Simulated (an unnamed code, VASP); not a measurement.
One calculation of LaAgS2, two programs

```
Ag S La
1.0
     4.03421    0.00000    0.00000
     0.00000    4.03421    0.00000
     0.00000    0.00000    5.68396
Ag S La
1 2 1
Direct
  0.00000 0.00000 0.00000
  0.00000 0.00000 0.50000
  0.50000 0.50000 0.00000
  0.50000 0.50000 0.50000
```

Change from the starting cell: epitaxial_xy strain -2.3%.

Alike in both runs: task single point; functional PBE; k mesh 6 × 6 × 6; occupations fermi-dirac, width 0.02 eV; no spin polarisation.

```csv
,VASP,unnamed code
version,VASP 6.6.1,unnamed code
potentials or method,"VASP PAW PBE potentials, release 64 (Ag_sv_GW, S, La)","plane waves, PAW"
plane-wave cutoff (eV),630,420
valence electrons in the cell,42,42
```

The unnamed code gave:

```
pressure (GPa) : 2.4
```

Q: Estimate VASP's values.

A: Pressure (GPa): 2.2.

Neither program's run includes spin-orbit coupling.
